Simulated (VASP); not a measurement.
Input of a VASP 6.6.1 run:

The input INCAR:

```
PREC = Accurate
ENCUT = 600
EDIFF = 1E-6
ISMEAR = 0
SIGMA = 0.01
LREAL = F
LASPH = T
NELM = 120
ALGO = Normal
ISIF = 2
LWAVE = F
LCHARG = F
GGA = PS
NBANDS = 11
GGA_COMPAT = F
```

KPOINTS

```
regular mesh
0
Gamma
  10 10 10
```

The input POSCAR:

```
BN
1.0
    0.0000000000      3.5413121025      2.1945957093
    1.2681028322      0.0000000000      2.1945957093
    1.2681028322      3.5413121025      0.0000000000
B N
1 1
Direct
    0.0000486500      0.0000486500      0.9999513500
    0.6666666667      0.6666666667      0.3333333333
```

Potentials or basis: VASP PAW PBE potentials, release 64 (B, N).

Run with:

```sh
$ cat potpaw_PBE.64/B/POTCAR potpaw_PBE.64/N/POTCAR > POTCAR
$ mpirun -np 1 vasp_std > vasp.out
```

Q: What does it give for the largest force?

A: 0.011 eV/Å.

Q: Estimate the band gap on the k mesh.

A: 3.77 eV (least direct gap 4.59 eV).

Stress tensor (GPa, compression positive):
```
-11.68   0.00   0.00
  0.00  -0.19   0.00
  0.00   0.00 -11.62
```

Caveat: the stress differs along the axes, from -12 to -0 GPa; the PAW data sets were made with another functional, which shifts forces and pressure a little. A k mesh can miss the band edges.

Timing: the PBEsol single point behind this (2 atoms in its input) took 38 s of wall time on one MPI rank of Intel Xeon Platinum 8259CL (Skylake/Cascade Lake). The host was shared with other jobs.
